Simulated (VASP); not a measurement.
# ZrS2 in VASP: settings compared, part 2 of 2

VASP 6.6.1. The steps go on from the part before.

## Step 3: Single point, LDA

Input file INCAR:

```
  PREC = Accurate
  ENCUT = 500
  EDIFF = 1E-6
  ISMEAR = -1
  SIGMA = 0.051703999572871064
  LREAL = False
  LASPH = True
  NELM = 120
  ALGO = Normal
  ISIF = 2
  LWAVE = False
  LCHARG = False
  GGA = CA
  NBANDS = 19
  GGA_COMPAT = False
```

Input file KPOINTS:

```
Automatic mesh
0
Gamma
  3 3 1
```

Input file POSCAR:

```
ZrS2
1.0
    3.6913825498      0.0000000000      0.0000000000
   -1.8456912749      3.1968310632      0.0000000000
    0.0000000000      0.0000000000      6.0410770100
Zr S
1 2
Direct
    0.0000000000      0.0000000000      0.0000000000
    0.6666666667      0.3333333333      0.7620900300
    0.3333333333      0.6666666667      0.2379099700
```

Potentials or basis: VASP PAW LDA potentials, release 64 (Zr_sv, S).

Command:

```sh
$ cat potpaw_LDA.64/Zr_sv/POTCAR potpaw_LDA.64/S/POTCAR > POTCAR
$ mpirun -np 1 vasp_std > vasp.out
```

OUTCAR:

```text
PREC = Accurate
   ENCUT = 500
   EDIFF = 1E-6
   ISMEAR = -1
   LREAL = False
   LASPH = True
   NELM = 120
   ISIF = 2
   GGA = CA

 ion  position               nearest neighbor table
   1  0.000  0.000  0.000-   2 2.57   3 2.57   3 2.57   2 2.57   2 2.57   3 2.57
   2  0.667  0.333  0.762-   1 2.57   1 2.57   1 2.57
   3  0.333  0.667  0.238-   1 2.57   1 2.57   1 2.57

  LATTYP: Found a hexagonal cell.
 ALAT       =     3.6913825498
 C/A-ratio  =     1.6365350728

[... 234 lines left out ...]

  FORCE on cell =-STRESS in cart. coord.  units (eV):
  Direction    XX          YY          ZZ          XY          YZ          ZX
  --------------------------------------------------------------------------------------
  -------------------------------------------------------------------------------------
  Total       -1.6379000     -1.6379000     -3.0604326     -0.0000000      0.0000000      0.0000000
  in kB      -36.8107664    -36.8107664    -68.7812855     -0.0000000      0.0000000      0.0000000
  external PRESSURE =     -47.4676061 kB  Pullay stress =       0.0000000 kB

 VOLUME and BASIS-vectors are now :
 -----------------------------------------------------------------------------
  energy-cutoff  :      500.00
  volume of cell :       71.29
      direct lattice vectors                 reciprocal lattice vectors
     3.691382550  0.000000000  0.000000000     0.270901210  0.156404887  0.000000000
    -1.845691275  3.196831063  0.000000000     0.000000000  0.312809773  0.000000000
     0.000000000  0.000000000  6.041077010     0.000000000  0.000000000  0.165533397

 POSITION                                       TOTAL-FORCE (eV/Angst)
 -----------------------------------------------------------------------------------
      0.00000      0.00000      0.00000         0.000000      0.000000      0.000000
      1.84569      1.06561      4.60384        -0.000000      0.000000      0.413893
     -0.00000      2.13122      1.43723         0.000000     -0.000000     -0.413893
 -----------------------------------------------------------------------------------
    total drift:                                0.000000      0.000000      0.000000

  FREE ENERGIE OF THE ION-ELECTRON SYSTEM (eV)
  ---------------------------------------------------
  free  energy   TOTEN  =       -23.2649700697 eV

  energy  without entropy=      -23.2649613502  energy(sigma->0) =      -23.26496571
```

It took 4.4 s on 1 thread of AMD EPYC 9R14, shared host; peak memory 0.12 GiB.

Results:

```
Free energy            : -23.2650 eV
Pressure               : -4.7 GPa
Largest force          : 0.414 eV/Å
Band gap on the k mesh : 1.21 eV, indirect (least direct gap 1.46 eV)
```

Forces on the atoms (eV/Å):
```
Zr   0.000  0.000  0.000
S    0.000  0.000  0.414
S    0.000  0.000 -0.414
```

Caveat: the k points lie up to 1.04 Å⁻¹ apart. Expect the measured gap to be larger: semilocal functionals such as LDA lack the derivative discontinuity.

## Step 4: Single point, PBE

Input file INCAR:

```
SYSTEM = ZrS2
ALGO = Normal
EDIFF = 1E-6
ENCUT = 400
GGA = PE
GGA_COMPAT = .FALSE.
ISIF = 2
ISMEAR = 0
LASPH = .TRUE.
LCHARG = .FALSE.
LREAL = .FALSE.
LWAVE = .FALSE.
NBANDS = 19
NELECT = 26.0
NELM = 120
PREC = Accurate
SIGMA = 0.1
```

Input file KPOINTS:

```
k-points
0
G
  3 3 1
  0 0 0
```

Input file POSCAR:

```
ZrS2
1.0
    3.6913825498      0.0000000000      0.0000000000
   -1.8456912749      3.1968310632      0.0000000000
    0.0000000000      0.0000000000      6.0410770100
Zr S
1 2
Direct
   -0.0006814066      0.0053327810      0.0017409147
    0.6692000102      0.3400504995      0.7508672696
    0.3327387164      0.6447757042      0.2441791418
```

Potentials or basis: VASP PAW PBE potentials, release 64 (Zr_sv, S).

Command:

```sh
$ cat potpaw_PBE.64/Zr_sv/POTCAR potpaw_PBE.64/S/POTCAR > POTCAR
$ mpirun -np 1 vasp_std > vasp.out
```

OUTCAR:

```text
SYSTEM = ZrS2
   EDIFF = 1E-6
   ENCUT = 400
   GGA = PE
   ISIF = 2
   ISMEAR = 0
   LASPH = .TRUE.
   LREAL = .FALSE.
   NELECT = 26.0
   NELM = 120
   PREC = Accurate

 ion  position               nearest neighbor table
   1  0.999  0.005  0.002-   3 2.52   3 2.59   2 2.61   2 2.61   2 2.62   3 2.66
   2  0.669  0.340  0.751-   1 2.61   1 2.61   1 2.62
   3  0.333  0.645  0.244-   1 2.52   1 2.59   1 2.66

  LATTYP: Found a hexagonal cell.
 ALAT       =     3.6913825498
 C/A-ratio  =     1.6365350728
[... 281 lines left out ...]

  FORCE on cell =-STRESS in cart. coord.  units (eV):
  Direction    XX          YY          ZZ          XY          YZ          ZX
  --------------------------------------------------------------------------------------
  -------------------------------------------------------------------------------------
  Total       16.5439358     17.5544908     19.6239931      0.2142841      0.9524483     -0.3519188
  in kB      371.8144861    394.5260683    441.0368236      4.8158993     21.4056729     -7.9091529
  external PRESSURE =     402.4591260 kB  Pullay stress =       0.0000000 kB

 VOLUME and BASIS-vectors are now :
 -----------------------------------------------------------------------------
  energy-cutoff  :      400.00
  volume of cell :       71.29
      direct lattice vectors                 reciprocal lattice vectors
     3.691382550  0.000000000  0.000000000     0.270901210  0.156404887  0.000000000
    -1.845691275  3.196831063  0.000000000     0.000000000  0.312809773  0.000000000
     0.000000000  0.000000000  6.041077010     0.000000000  0.000000000  0.165533397

 POSITION                                       TOTAL-FORCE (eV/Angst)
 -----------------------------------------------------------------------------------
      3.67902      0.01705      0.01052         0.393158     -0.665850     -0.567375
      1.84265      1.08708      4.53605        -0.047915     -0.054318     -0.291879
      0.03821      2.06124      1.47510        -0.345243      0.720168      0.859254
 -----------------------------------------------------------------------------------
    total drift:                               -0.000004     -0.000040     -0.000130

  FREE ENERGIE OF THE ION-ELECTRON SYSTEM (eV)
  ---------------------------------------------------
  free  energy   TOTEN  =        -9.5709155889 eV

  energy  without entropy=       -9.5629383126  energy(sigma->0) =       -9.56692695
```

OSZICAR:

```text
N       E                     dE             d eps       ncg     rms          rms(c)
DAV:   1     0.169175362729E+03    0.16918E+03   -0.11353E+04   190   0.104E+03
DAV:   2    -0.202561664781E+01   -0.17120E+03   -0.16807E+03   251   0.264E+02
DAV:   3    -0.105358467208E+02   -0.85102E+01   -0.84410E+01   308   0.547E+01
DAV:   4    -0.107310391199E+02   -0.19519E+00   -0.19423E+00   297   0.727E+00
DAV:   5    -0.107332460427E+02   -0.22069E-02   -0.22067E-02   278   0.726E-01    0.162E+01
DAV:   6    -0.960219543017E+01    0.11311E+01   -0.52491E+00   208   0.976E+00    0.912E+00
DAV:   7    -0.956433317770E+01    0.37862E-01   -0.44460E-01   289   0.339E+00    0.355E+00
DAV:   8    -0.956951289609E+01   -0.51797E-02   -0.28986E-02   246   0.122E+00    0.666E-01
DAV:   9    -0.957036810326E+01   -0.85521E-03   -0.24348E-03   257   0.333E-01    0.258E-01
DAV:  10    -0.957076057125E+01   -0.39247E-03   -0.66365E-04   238   0.155E-01    0.531E-02
DAV:  11    -0.957087802671E+01   -0.11746E-03   -0.72104E-05   246   0.526E-02    0.280E-02
DAV:  12    -0.957091532622E+01   -0.37300E-04   -0.52325E-05   270   0.413E-02    0.459E-03
DAV:  13    -0.957091558886E+01   -0.26264E-06   -0.96067E-07   225   0.602E-03
   1 F= -.95709156E+01 E0= -.95669270E+01  d E =-.797728E-02
```

stdout:

```text
POSCAR found type information on POSCAR ZrS
 POSCAR found :  2 types and       3 ions
 scaLAPACK will be used
 LDA part: xc-table for (Slater+PW92), standard interpolation
 POSCAR, INCAR and KPOINTS ok, starting setup
 FFT: planning ... GRIDC
 FFT: planning ... GRID_SOFT
 FFT: planning ... GRID
 WAVECAR not read
 entering main loop
 the old and the new charge density differ
 old charge density:    24.00000 new   26.00000
    0.162E+01
```

Run time: 5.2 s. Hardware: 1 thread of AMD EPYC 9R14, shared host; peak memory 0.12 GiB.

Results:

| Item | Value |
| --- | --- |
| Free energy | -9.5709 eV |
| Largest force | 1.173 eV/Å |

Forces on the atoms (eV/Å):
```
Zr   0.393 -0.666 -0.567
S   -0.048 -0.054 -0.292
S   -0.345  0.720  0.859
```

Caveat: the k points lie up to 1.04 Å⁻¹ apart; the cell carries a net charge on a neutralising background, which shifts energy and pressure; the cell is charged against a uniform background, so pressure and absolute levels hang on convention; forces of over 1 eV/Å act on the atoms, so gaps and moduli don't describe the material at rest.

## Step 5: Single point, PBE

Input file INCAR:

```
  PREC = Accurate
  ENCUT = 500
  EDIFF = 1E-6
  ISMEAR = 0
  SIGMA = 0.1
  LREAL = F
  LASPH = T
  NELM = 120
  ALGO = Normal
  ISIF = 2
  LWAVE = F
  LCHARG = F
  GGA = PE
  NBANDS = 19
  ISYM = 0
  GGA_COMPAT = F
```

Input file KPOINTS:

```
Automatic mesh
0
Gamma
  3 3 1
  0.5 0.5 0.5
```

Input file POSCAR:

```
ZrS2
1.0
    3.6913825498      0.0000000000      0.0000000000
   -1.8456912749      3.1968310632      0.0000000000
    0.0000000000      0.0000000000      6.0410770100
Zr S
1 2
Direct
    0.0000000000      0.0000000000      0.0000000000
    0.6666666667      0.3333333333      0.7620900300
    0.3333333333      0.6666666667      0.2379099700
```

Command:

```sh
$ cat potpaw_PBE.64/Zr_sv/POTCAR potpaw_PBE.64/S/POTCAR > POTCAR
$ mpirun -np 1 vasp_std > vasp.out
```

Wall time 16 s (1 thread of AMD EPYC 9R14, shared host); peak memory 0.15 GiB.

Results (log left out):

```yaml
Free_energy: -21.3460 eV
Pressure: 1.1 GPa
Largest_force: 0.032 eV/Å
Band_gap_on_the_k_mesh: 1.69 eV, indirect (least direct gap 1.85 eV)
```

Forces in eV/Å, atoms in the order of the input:
```
Zr   0.000  0.000  0.000
S    0.000  0.000 -0.032
S    0.000  0.000  0.032
```

Stress tensor (GPa, compression positive):
```
-0.39  0.00  0.00
 0.00 -0.39  0.00
 0.00  0.00  4.03
```

Levels at points of the mesh, in eV from the valence-band top:
```csv
k point,band 9,band 10,band 11,band 12,band 13,band 14,band 15,band 16
"(0.50, 0.50, 0.50)",-1.90,-1.56,-0.33,-0.16,1.69,3.89,4.17,5.96
"(0.50, 0.00, 0.50)",-1.90,-1.56,-0.33,-0.16,1.69,3.89,4.17,5.96
"(0.00, 0.50, 0.50)",-1.90,-1.56,-0.33,-0.16,1.69,3.89,4.17,5.96
```

Caveat: the k points lie up to 1.04 Å⁻¹ apart; this functional lacks dispersion, which binds the layers, so the pressure and a relaxed spacing across them are unreliable. A k mesh can miss the band edges.

## Step 6: Single point, PBE

Input file INCAR:

```
ALGO = Normal
EDIFF = 1E-6
ENCUT = 500
GGA = PE
GGA_COMPAT = False
ISIF = 2
ISMEAR = 0
ISYM = 0
LASPH = True
LCHARG = False
LREAL = False
LWAVE = False
NBANDS = 19
NELM = 120
PREC = Accurate
SIGMA = 0.1
```

Input file KPOINTS:

```
Automatic mesh
0
Gamma
  3 3 1
  0.25 0.25 0.25
```

POSCAR is that of step 5.

Potentials or basis: VASP PAW PBE potentials, release 64 (Zr_sv, S).

Command:

```sh
$ cat potpaw_PBE.64/Zr_sv/POTCAR potpaw_PBE.64/S/POTCAR > POTCAR
$ mpirun -np 1 vasp_std > vasp.out
```

It took 54 s on 1 thread of AMD EPYC 9R14, shared host; peak memory 0.19 GiB.

The run converged. Its results:

- Free energy: -21.4832 eV
- Pressure: 0.2 GPa
- Largest force: 0.100 eV/Å
- Band gap on the k mesh: 1.68 eV, indirect (least direct gap 2.08 eV)

Forces on the atoms (eV/Å):
```
Zr   0.000  0.000  0.000
S    0.000  0.000 -0.100
S    0.000  0.000  0.100
```

Stress tensor (GPa, compression positive):
```
-0.39  0.00  0.00
 0.00 -0.39  0.00
 0.00  0.00  1.38
```

Levels at points of the mesh, in eV from the valence-band top:
```tsv
k point	band 9	band 10	band 11	band 12	band 13	band 14	band 15	band 16
(0.08, 0.08, 0.25)	-2.32	-0.88	-0.37	-0.11	2.23	2.27	3.27	4.91
```

Caveat: the k points lie up to 1.04 Å⁻¹ apart; this functional lacks dispersion, which binds the layers, so the pressure and a relaxed spacing across them are unreliable. A hybrid or GW would open this gap; PBE tends to underestimate it.

## Step 7: Summary

| level | potentials or basis | k mesh | smearing | gap on the mesh (eV) | pressure (GPa) | largest force (eV/Å) |
| --- | --- | --- | --- | --- | --- | --- |
| LDA | VASP PAW LDA potentials, release 64 (Zr_sv, S) | 2 × 2 × 1 | gaussian 0.1 eV | 0.87 | -2.9 | 0.70 |
| LDA | VASP PAW LDA potentials, release 64 (Zr_sv, S) | 3 × 3 × 1 | fermi-dirac 0.051704 eV | 1.21 | -4.7 | 0.41 |
| PBE | VASP PAW PBE potentials, release 64 (Zr_sv, S) | 3 × 3 × 1, shifted | gaussian 0.1 eV | 1.68 | 0.2 | 0.10 |

Alike in all rows: task single point; no spin polarisation; cell as given; cutoff (eV) 500.

Caveats: all runs use coarse meshes; this functional lacks dispersion, which binds the layers, so the pressure and a relaxed spacing across them are unreliable (some runs).

Total energies depend on the potentials used, so only differences within one code and one set of settings carry meaning.
